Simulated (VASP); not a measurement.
SnSe2, 3 atoms in the cell. Symmetry: R-3m, No. 166, trigonal system. The conventional cell has a = 3.825 Å, b = 3.825 Å, c = 19.005 Å, α = 90.00°, β = 90.00°, γ = 120.00°. Sn (site symmetry -3m) has 6 Se at 2.71 Å within 3.6 Å. Within 3.6 Å of Se (site symmetry 3m) lie 3 Sn at 2.71 Å. 

| Quantity | Value |
| --- | --- |
| Program | VASP 6.6.1 |
| Task | single point |
| Functional | r2SCAN |
| Potentials or basis | VASP PAW PBE potentials, release 64 (Sn_d, Se) |
| Cutoff | 550 eV |
| k mesh | 6 × 6 × 6 |
| Occupations | methfessel-paxton, width 0.0809 eV |
| Spin | no spin polarisation |
| Dipole correction | no |
| Further INCAR settings | ALGO = Normal; EDIFF = 1e-06; NBANDS = 20 |

Potentials or basis: VASP PAW PBE potentials, release 64 (Sn_d, Se).

Run with:

```console
$ cat potpaw_PBE.64/Sn_d/POTCAR potpaw_PBE.64/Se/POTCAR > POTCAR
$ cp INCAR.step1 INCAR
$ mpirun -np 1 vasp_std > vasp.out
$ cp INCAR.step2 INCAR
$ mpirun -np 1 vasp_std > vasp.out
```

Hardware: 1 thread of Intel Xeon 8481C, with other jobs on the host.

**Question.** Estimate the wall time of this run.

**Answer.** It took 8.4 min on 1 thread of Intel Xeon 8481C, on a shared host, peak memory 0.45 GiB. Counts: k points 32.
